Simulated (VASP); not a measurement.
# HfO2 (Fm-3m) in VASP: single point with PBE+D3(BJ)

Aim: the single point of HfO2 with PBE+D3(BJ).

Everything below comes from runs of VASP 6.6.1. Logs are shortened: lines on timing, memory, paths and dates and some standing lists are left out, and cuts for length are marked.

### 1 The cell of the first run

It takes space group Fm-3m (No. 225, cubic). Conventional cell: a = 5.073 Å, b = 5.073 Å, c = 5.073 Å, α = 90.00°, β = 90.00°, γ = 90.00°. Within 2.9 Å of Hf (site symmetry m-3m) lie 8 O at 2.20 Å. Within 2.9 Å of O (site symmetry -43m) lie 4 Hf at 2.20 Å and 6 O at 2.54 Å.

### 2 Single point, PBE+D3(BJ)

INCAR reads:

```
SYSTEM = HfO2
PREC = Accurate
ENCUT = 600
EDIFF = 1E-6
ISMEAR = 0
SIGMA = 0.02
LREAL = .False.
LASPH = .True.
NELM = 120
ALGO = Normal
ISIF = 2
LWAVE = .False.
LCHARG = .False.
GGA = PE
IVDW = 12
NBANDS = 18
GGA_COMPAT = .False.
```

KPOINTS reads:

```
Automatic mesh
0
Gamma
  8 8 8
  0 0 0
```

POSCAR reads:

```
HfO2
1.0
    0.0000000000      2.5366833155      2.5366833155
    2.5366833155      0.0000000000      2.5366833155
    2.5366833155      2.5366833155      0.0000000000
Hf O
1 2
Direct
    0.0000000000      0.0000000000      0.0000000000
    0.2500000000      0.2500000000      0.2500000000
    0.7500000000      0.7500000000      0.7500000000
```

Potentials or basis: VASP PAW PBE potentials, release 64 (Hf_pv, O).

Command:

```
cat potpaw_PBE.64/Hf_pv/POTCAR potpaw_PBE.64/O/POTCAR > POTCAR
mpirun -np 1 vasp_std > vasp.out
```

OUTCAR:

```text
SYSTEM = HfO2
   PREC = Accurate
   ENCUT = 600
   EDIFF = 1E-6
   ISMEAR = 0
   LREAL = .False.
   LASPH = .True.
   NELM = 120
   ISIF = 2
   GGA = PE
   IVDW = 12
 IVDW          = 12

 ion  position               nearest neighbor table
   1  0.000  0.000  0.000-   3 2.20   3 2.20   3 2.20   2 2.20   3 2.20   2 2.20   2 2.20   2 2.20

   2  0.250  0.250  0.250-   1 2.20   1 2.20   1 2.20   1 2.20
   3  0.750  0.750  0.750-   1 2.20   1 2.20   1 2.20   1 2.20

  LATTYP: Found a face centered cubic cell.
 ALAT       =     5.0733666310

  Lattice vectors:

 A1 = (   0.0000000000,   2.5366833155,   2.5366833155)
 A2 = (   2.5366833155,   0.0000000000,   2.5366833155)
 A3 = (   2.5366833155,   2.5366833155,   0.0000000000)

Analysis of symmetry for initial positions (statically):
=====================================================================
 Subroutine PRICEL returns:
 Original cell was already a primitive cell.

 Routine SETGRP: Setting up the symmetry group for a
 face centered cubic supercell.

 Subroutine GETGRP returns: Found 48 space group operations
 (whereof 48 operations were pure point group operations)
 out of a pool of 48 trial point group operations.

The static configuration has the point symmetry O_h .

Analysis of symmetry for dynamics (positions and initial velocities):
=====================================================================
 Subroutine PRICEL returns:
 Original cell was already a primitive cell.

 Routine SETGRP: Setting up the symmetry group for a
 face centered cubic supercell.

 Subroutine GETGRP returns: Found 48 space group operations
 (whereof 48 operations were pure point group operations)
 out of a pool of 48 trial point group operations.

The dynamic configuration has the point symmetry O_h .

 Subroutine INISYM returns: Found 48 space group operations
 (whereof 48 operations are pure point group operations),
 and found     1 'primitive' translations

----------------------------------------------------------------------------------------

                                     Primitive cell

  volume of cell :      32.6459

  direct lattice vectors                    reciprocal lattice vectors
     0.000000000  2.536683315  2.536683315    -0.197107773  0.197107773  0.197107773
     2.536683315  0.000000000  2.536683315     0.197107773 -0.197107773  0.197107773
     2.536683315  2.536683315  0.000000000     0.197107773  0.197107773 -0.197107773

  length of vectors
     3.587411948  3.587411948  3.587411948     0.341400678  0.341400678  0.341400678

  position of ions in fractional coordinates (direct lattice)
     0.000000000  0.000000000  0.000000000
     0.250000000  0.250000000  0.250000000
     0.750000000  0.750000000  0.750000000

  ion indices of the primitive-cell ions
   primitive index   ion index
                 1           1
                 2           2
                 3           3

----------------------------------------------------------------------------------------

 KPOINTS: Automatic mesh

Automatic generation of k-mesh.
 Grid dimensions read from file:
 generate k-points for:    8    8    8

 Generating k-lattice:

  Cartesian coordinates                     Fractional coordinates (reciprocal lattice)
    -0.024638472  0.024638472  0.024638472     0.125000000  0.000000000  0.000000000
     0.024638472 -0.024638472  0.024638472     0.000000000  0.125000000  0.000000000
     0.024638472  0.024638472 -0.024638472     0.000000000  0.000000000  0.125000000

  Length of vectors
     0.042675085  0.042675085  0.042675085

  Shift w.r.t. Gamma in fractional coordinates (k-lattice)
     0.000000000  0.000000000  0.000000000

 Subroutine IBZKPT returns following result:
 ===========================================

 Found     29 irreducible k-points:

 Following reciprocal coordinates:
            Coordinates               Weight
  0.000000  0.000000  0.000000      1.000000
  0.125000  0.000000  0.000000      8.000000
  0.250000  0.000000  0.000000      8.000000
  0.375000  0.000000  0.000000      8.000000
  0.500000  0.000000  0.000000      4.000000
  0.125000  0.125000  0.000000      6.000000
[... 16 lines left out ...]
  0.500000  0.250000  0.125000     48.000000
 -0.375000  0.250000  0.125000     24.000000
 [... further k-points ...]
   k-points           NKPTS =     29   k-points in BZ     NKDIM =     29   number of bands    NBANDS=     18
   number of dos      NEDOS =    301   number of ions     NIONS =      3
   total plane-waves  NPLWV =  27000
   dimension x,y,z NGX =    30 NGY =   30 NGZ =   30
   dimension x,y,z NGXF=    60 NGYF=   60 NGZF=   60
   ions per type =               1   2
   NGX,Y,Z   is equivalent  to a cutoff of  13.90, 13.90, 13.90 a.u.
   NGXF,Y,Z  is equivalent  to a cutoff of  27.80, 27.80, 27.80 a.u.
 SYSTEM =  HfO2
   PREC   = accura    normal or accurate (medium, high low for compatibility)
   ISTART =      0    job   : 0-new  1-cont  2-samecut
   ICHARG =      2    charge: 1-file 2-atom 10-const
   ISPIN  =      1    spin polarized calculation?
   LNONCOLLINEAR =      F non collinear calculations
   LSORBIT =      F    spin-orbit coupling
   LASPH  =      T    aspherical Exc in radial PAW
   ENCUT  =  600.0 eV  44.10 Ry    6.64 a.u.   7.16  7.16  7.16*2*pi/ulx,y,z
   NELM   =    120;   NELMIN=  2; NELMDL= -5     # of ELM steps
   EDIFF  = 0.1E-05   stopping-criterion for ELM
   LREAL  =      F    real-space projection
   EDIFFG = 0.1E-04   stopping-criterion for IOM
   NSW    =      0    number of steps for IOM
   IBRION =     -1    ionic relax: 0-MD 1-quasi-New 2-CG
   NFREE  =      0    steps in history (QN), initial steepest desc. (CG)
   ISIF   =      2    stress and relaxation
   ISYM   =      2    0-nonsym 1-usesym 2-fastsym
   POTIM  = 0.5000    time-step for ionic-motion
   TEBEG  =    0.0;   TEEND  =   0.0 temperature during run
   PSTRESS=    0.0 pullay stress
   NELECT =      22.0000    total number of electrons
   NUPDOWN=      -1.0000    fix difference up-down
   EMIN   =  10.00;   EMAX   =-10.00  energy-range for DOS
   EFERMI =   0.00;   METHOD = LEGACY
   ISMEAR =     0;   SIGMA  =   0.02  broadening in eV -4-tet -1-fermi 0-gaus
   EFERMI_NEDOS =   21; number of points for ismear=-14 and -15
   IALGO  =     38    algorithm
   IMIX   =      4    mixing-type and parameters
     AMIX     =   0.40;   BMIX     =  1.00
     AMIX_MAG =   1.60;   BMIX_MAG =  1.00
  volume/ion in A,a.u.               =      10.88        73.44
  Fermi-wavevector in a.u.,A,eV,Ry     =   1.435289  2.712304 28.028758  2.060056
  Thomas-Fermi vector in A             =   2.554604
   LORBIT       =      0    0 simple, 1 ext, 2 COOP (PROOUT), +10 PAW based schemes
   GGA     = PE    functional components
   LHFCALC =     F    Hartree Fock is set to
   AEXX    =    0.0000 exact exchange contribution
   IVDW    =    12    specifies the selected vdW correction
   LEPSILON=     F    determine dielectric tensor
   LRPA    =     F    only Hartree local field effects (RPA)
 non-spin polarized calculation
 Gauss-broadening in eV      SIGMA  =   0.02
  energy-cutoff  :      600.00
  volume of cell :       32.65
 maximum number of plane-waves:      1106
 NGX is ok and might be reduce to    30
   NGX = 15   NGY = 15   NGZ = 15

 number of electron      21.9999996 magnetization

 Free energy of the ion-electron system (eV)
  ---------------------------------------------------
  ext. energy  EPLUGINS =         0.00000000
  ---------------------------------------------------
  free energy    TOTEN  =       -30.25371925 eV

  energy without entropy =      -30.25371925  energy(sigma->0) =      -30.25371925

 E-fermi :   4.4642     XC(G=0): -11.8277

 val. band max:        4.2598098062   @ k =   0.5000   0.5000   0.0000
 cond. band min:       8.0575603796   @ k =   0.5000   0.5000   0.0000
 fundamental gap:      3.7977505733
 Fermi energy:         4.4642169779

 k-point     1 :       0.0000    0.0000    0.0000
  band No.  band energies     occupation
      1     -25.4352      2.00000
      2     -25.4352      2.00000
      3     -25.4352      2.00000
      4     -14.4588      2.00000
      5     -11.4369      2.00000
      6      -1.0699      2.00000
[... 10 lines left out ...]
     17      14.6570      0.00000
     18      17.7973      0.00000

 k-point     2 :       0.1250    0.0000    0.0000
  band No.  band energies     occupation
      1     -25.5020      2.00000
      2     -25.4425      2.00000
      3     -25.4425      2.00000
      4     -14.2519      2.00000
      5     -11.6054      2.00000
      6      -0.9198      2.00000
[... 10 lines left out ...]
     17      14.3935      0.00000
     18      17.7097      0.00000

 k-point     3 :       0.2500    0.0000    0.0000
  band No.  band energies     occupation
      1     -25.6571      2.00000
      2     -25.4600      2.00000
      3     -25.4600      2.00000
      4     -13.7615      2.00000
      5     -11.9462      2.00000
      6      -0.5484      2.00000
[... 10 lines left out ...]
     17      13.9194      0.00000
     18      16.9077      0.00000

 k-point     4 :       0.3750    0.0000    0.0000
  band No.  band energies     occupation
      1     -25.8042      2.00000
      2     -25.4774      2.00000
      3     -25.4774      2.00000
      4     -13.3405      2.00000
      5     -12.1425      2.00000
      6      -0.1787      2.00000
[... 10 lines left out ...]
     17      13.7981      0.00000
     18      16.4326      0.00000

 k-point     5 :       0.5000    0.0000    0.0000
  band No.  band energies     occupation
      1     -25.8631      2.00000
      2     -25.4845      2.00000
      3     -25.4845      2.00000
      4     -13.2286      2.00000
      5     -12.1393      2.00000
      6      -0.0348      2.00000
[... 10 lines left out ...]
     17      13.6200      0.00000
     18      16.7818      0.00000

 k-point     6 :       0.1250    0.1250    0.0000
  band No.  band energies     occupation
      1     -25.5076      2.00000
      2     -25.4532      2.00000
      3     -25.4532      2.00000
      4     -14.1790      2.00000
      5     -11.6624      2.00000
      6      -0.9003      2.00000
[... 10 lines left out ...]
     17      14.3226      0.00000
     18      17.6718      0.00000

 k-point     7 :       0.2500    0.1250    0.0000
  band No.  band energies     occupation
      1     -25.6221      2.00000
      2     -25.4731      2.00000
      3     -25.4721      2.00000
      4     -13.7682      2.00000
      5     -11.9494      2.00000
      6      -0.6212      2.00000
[... 10 lines left out ...]
     17      13.9944      0.00000
     18      17.3951      0.00000

 k-point     8 :       0.3750    0.1250    0.0000
  band No.  band energies     occupation
      1     -25.7592      2.00000
      2     -25.5015      2.00000
      3     -25.4905      2.00000
      4     -13.2949      2.00000
      5     -12.1989      2.00000
      6      -0.3006      2.00000
[... 10 lines left out ...]
     17      14.3087      0.00000
     18      16.8326      0.00000
[... 229 lines left out ...]
     17      16.3538      0.00000
     18      17.7147      0.00000

 k-point    20 :      -0.3750    0.3750    0.0000
  band No.  band energies     occupation
      1     -25.7982      2.00000
      2     -25.6623      2.00000
      3     -25.5336      2.00000
      4     -12.6585      2.00000
      5     -12.3919      2.00000
      6      -1.5385      2.00000
[... 10 lines left out ...]
     17      16.8937      0.00000
     18      17.6739      0.00000

 k-point    21 :       0.5000    0.5000    0.0000
  band No.  band energies     occupation
      1     -25.8879      2.00000
      2     -25.5571      2.00000
      3     -25.5571      2.00000
      4     -12.7165      2.00000
      5     -12.3089      2.00000
      6      -2.1945      2.00000
[... 10 lines left out ...]
     17      17.4706      0.00000
     18      17.6854      0.00000

 k-point    22 :       0.3750    0.2500    0.1250
  band No.  band energies     occupation
      1     -25.7041      2.00000
      2     -25.5307      2.00000
      3     -25.4823      2.00000
      4     -13.3407      2.00000
      5     -12.2010      2.00000
      6      -0.5498      2.00000
[... 10 lines left out ...]
     17      14.1042      0.00000
     18      17.4490      0.00000

 k-point    23 :       0.5000    0.2500    0.1250
  band No.  band energies     occupation
      1     -25.7763      2.00000
      2     -25.5855      2.00000
      3     -25.5021      2.00000
      4     -12.9580      2.00000
      5     -12.3538      2.00000
      6      -0.5528      2.00000
[... 10 lines left out ...]
     17      15.0228      0.00000
     18      17.3017      0.00000

 k-point    24 :      -0.3750    0.2500    0.1250
  band No.  band energies     occupation
      1     -25.8045      2.00000
      2     -25.6073      2.00000
      3     -25.5119      2.00000
      4     -12.8736      2.00000
      5     -12.3262      2.00000
      6      -0.5562      2.00000
[... 10 lines left out ...]
     17      15.2382      0.00000
     18      17.2954      0.00000

 [... further k-points ...]

------------------------ aborting loop because EDIFF is reached ----------------------------------------

 Edisp (eV)   -0.71713

 E8    (eV) :    -0.3132

  FORCE on cell =-STRESS in cart. coord.  units (eV):
  Direction    XX          YY          ZZ          XY          YZ          ZX
  --------------------------------------------------------------------------------------
  -------------------------------------------------------------------------------------
  Total      -0.83294    -0.83294    -0.83294     0.00000    -0.00000     0.00000
  in kB     -40.87871   -40.87871   -40.87871     0.00000    -0.00000     0.00000
  external pressure =      -40.88 kB  Pullay stress =        0.00 kB

 VOLUME and BASIS-vectors are now :
 -----------------------------------------------------------------------------
  energy-cutoff  :      600.00
  volume of cell :       32.65
      direct lattice vectors                 reciprocal lattice vectors
     0.000000000  2.536683315  2.536683315    -0.197107773  0.197107773  0.197107773
     2.536683315  0.000000000  2.536683315     0.197107773 -0.197107773  0.197107773
     2.536683315  2.536683315  0.000000000     0.197107773  0.197107773 -0.197107773

 POSITION                                       TOTAL-FORCE (eV/Angst)
 -----------------------------------------------------------------------------------
      0.00000      0.00000      0.00000         0.000000     -0.000000      0.000000
      1.26834      1.26834      1.26834        -0.000000     -0.000000     -0.000000
      3.80502      3.80502      3.80502        -0.000000      0.000000      0.000000
 -----------------------------------------------------------------------------------
    total drift:                                0.000000     -0.000000      0.000000

  FREE ENERGIE OF THE ION-ELECTRON SYSTEM (eV)
  ---------------------------------------------------
  free  energy   TOTEN  =       -30.9708445756 eV

  energy  without entropy=      -30.9708445756  energy(sigma->0) =      -30.97084458
```

Run time: 26 s. Hardware: 1 thread of Intel Xeon 8481C, shared host; peak memory 0.19 GiB.

Results:

```
Free energy                : -30.9708 eV
Pressure                   : -4.1 GPa
Band gap on the k mesh     : 3.80 eV
Dispersion energy per atom : -0.239 eV
```

Levels at points of the mesh, in eV from the valence-band top:
```tsv
k point	band 8	band 9	band 10	band 11	band 12	band 13	band 14	band 15
(0.00, 0.00, 0.00)	-5.33	-0.61	-0.61	-0.61	3.88	3.88	5.82	10.40
(0.50, 0.00, 0.00)	-3.04	-2.72	-1.83	-1.83	4.60	4.60	6.97	9.06
(0.50, 0.50, 0.00)	-3.46	-1.52	-1.52	0.00	3.80	5.49	6.62	8.14
```

Caveat: the cell stands under tension; spin-orbit coupling is left out, which moves the levels of the heavy elements. A k mesh can miss the band edges.
